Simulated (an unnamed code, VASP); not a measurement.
## One calculation of HfBeC2N, two programs

```xyz
5
Lattice="3.2869 0.0000 0.0000 0.0000 3.2869 0.0000 0.0000 0.0000 4.3605" Properties=species:S:1:pos:R:3 pbc="T T T"
Hf    1.6435    1.6435    2.1802
Be    0.0000    0.0000    0.0000
C     1.6435    0.0000    0.0000
C     0.0000    1.6435    0.0000
N     0.0000    0.0000    2.1802
```

Alike in both runs: functional PBE; k mesh 12 × 12 × 10; occupations gaussian, width 0.1 eV; no spin polarisation.

The unnamed code relaxed the structure, and its values are those at the end. VASP's run is a single point on that final structure, the one shown.

```csv
,VASP,unnamed code
version,VASP 6.6.1,unnamed code
potentials or method,"VASP PAW PBE potentials, release 64 (Hf_pv, Be, C, N)","scalar-relativistic, plane waves, PAW"
plane-wave cutoff (eV),520,420
valence electrons in the cell,25,41
```

|  | VASP | unnamed code | unnamed code less VASP |
| --- | --- | --- | --- |
| gap on the k mesh at the Fermi level (eV) | none | none | - |
| pressure (GPa) | -1.3 | 0.0 | +1.28 |

A gap of «none» marks a metal or a gap that the smearing closes. VASP's potentials hold 25 valence electrons a cell and the unnamed code's 41, so a difference there can come from the potentials and not from the codes.

Spin-orbit coupling is off throughout.

Run times:

- unnamed code: 122 s of wall time on 1 thread of an Intel Xeon Platinum 8488C (Sapphire Rapids), started by `dft run input.yaml --threads 1 --pin off --max-ram 2048MiB --backend cpu --events-out ev --progress --plain --runs-dir out`.

Each time is that of a single run on a shared host, so it is rough. The unnamed code's time covers its whole relaxation, of 15 steps. The unnamed code was a development build.
